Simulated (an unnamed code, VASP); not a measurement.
Two plane-wave programs on Gd

```xyz
2
Lattice="3.6360 0.0000 0.0000 -1.8180 3.1489 0.0000 0.0000 0.0000 5.7826" Properties=species:S:1:pos:R:3 pbc="T T T"
Gd    1.8180    1.0496    4.3369
Gd    0.0000    2.0992    1.4457
```

Alike in both runs: task single point; functional PBE; k mesh 8 × 8 × 5; occupations gaussian, width 0.015 eV; collinear spin.

|  | VASP | unnamed code |
| --- | --- | --- |
| version | VASP 6.6.1 | unnamed code |
| potentials or method | VASP PAW PBE potentials, release 64 (Gd) | unnamed-code PAW |
| plane-wave cutoff (eV) | 690 | 420 |
| valence electrons in the cell | 36 | 36 |

The unnamed code gave:

| Item | Value |
| --- | --- |
| gap on the k mesh at the Fermi level (eV) | none |
| pressure (GPa) | 0.6 |
| traceless stress, the component that is largest in VASP (GPa) | 0.25 |
| net moment per atom (μB) | 7.59 |
| size of the moment on the site where the two differ most (μB) | 7.33 |

**Question.** Which values does VASP return?

**Answer.** gap on the k mesh at the Fermi level (eV): none; pressure (GPa): 0.6; traceless stress, the component that is largest in VASP (GPa): 0.23; net moment per atom (μB): 7.59; size of the moment on the site where the two differ most (μB): 6.98.

Site moments also hang on the region over which each program counts them. A gap of «none» marks a metal or a gap that the smearing closes.

Neither program's run includes spin-orbit coupling.

Run times:

- unnamed code: 11 s of wall time on 2 threads of an Intel Xeon at 2.5 GHz (Skylake/Cascade Lake), started by `dft run input.yaml --threads 2 --pin off --max-ram 5632MiB --backend cpu --events-out ev --progress --plain --runs-dir out`.

Each run was timed once on a host shared with other jobs, which can slow it. A run may also have computed things that aren't shown. The unnamed code was a development build. These times show the scale of the cost.
